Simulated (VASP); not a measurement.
Wanted: the native input for a VASP 6.6.1 run.

```yaml
Task: single point
Functional: r2SCAN
Potentials_or_basis: VASP PAW PBE potentials, release 64 (N)
Cutoff: 520 eV
k_mesh: 6 × 6 × 4
Occupations: gaussian, width 0.05 eV
Spin: collinear spin, ferromagnetic start
Starting_moments: "[3.2, 3.2] μB"
Dipole_correction: no
Further_INCAR_settings: ALGO = Normal; EDIFF = 1e-06; NBANDS = 16
```

Crystal: N.

```xyz
2
Lattice="3.3387 0.0000 0.0000 -1.6693 2.8914 0.0000 0.0000 0.0000 6.3612" Properties=species:S:1:pos:R:3 pbc="T T T"
N     0.0000    1.9276    1.5903
N     1.6693    0.9638    4.7709
```

This cell differs from its parent crystal: strain -0.080 along x and y, +0.080 along z.

These files were run (other wordings do the same):

POSCAR

```
N
1.0
    3.3386815177      0.0000000000      0.0000000000
   -1.6693407588      2.8913830094      0.0000000000
    0.0000000000      0.0000000000      6.3612000000
N
2
Direct
    0.3333333333      0.6666666667      0.2500000000
    0.6666666667      0.3333333333      0.7500000000
```

INCAR.step1

```
SYSTEM = N
ALGO = Normal ; EDIFF = 1E-4
ENCUT = 520 ; GGA = PE
ISMEAR = 0 ; ISPIN = 2
LASPH = .True. ; LCHARG = .False.
LREAL = .False. ; LWAVE = .True.
MAGMOM = 3.2 3.2 ; NBANDS = 16
NELM = 150 ; PREC = Accurate
SIGMA = 0.05
```

INCAR.step2

```
SYSTEM = N
ALGO = Normal ; EDIFF = 1E-6
ENCUT = 520 ; ISIF = 2
ISMEAR = 0 ; ISPIN = 2
ISTART = 1 ; LASPH = .True.
LCHARG = .False. ; LMIXTAU = .True.
LORBIT = 11 ; LREAL = .False.
LWAVE = .False. ; MAGMOM = 3.2 3.2
METAGGA = R2SCAN ; NBANDS = 16
NELM = 150 ; PREC = Accurate
SIGMA = 0.05
```

KPOINTS

```
k-points
0
Gamma
  6 6 4
  0 0 0
```

Potentials or basis: VASP PAW PBE potentials, release 64 (N).

The run is started by

```console
$ cat potpaw_PBE.64/N/POTCAR > POTCAR
$ cp INCAR.step1 INCAR
$ mpirun -np 1 vasp_std > vasp.out
$ cp INCAR.step2 INCAR
$ mpirun -np 1 vasp_std > vasp.out
```

It gave:

```
Pressure                                              : 0.6 GPa
Band gap on the k mesh                                : 3.47 eV
Net moment                                            : 6.00 μB per cell
Site moments                                          : N +1.99 μB
Valence electrons inside the program's atomic spheres : N 3.30
```

Caveat: the cell differs from its parent crystal (strain -0.080 along x and y, +0.080 along z); the nearest neighbours stand farther apart than a usual bond; the PAW data sets were made with another functional, which shifts forces and pressure a little.

It took 92 s on 1 thread of Intel(R) Xeon(R) Platinum 8488C (Sapphire Rapids), with other jobs on the host, peak memory 0.22 GiB.
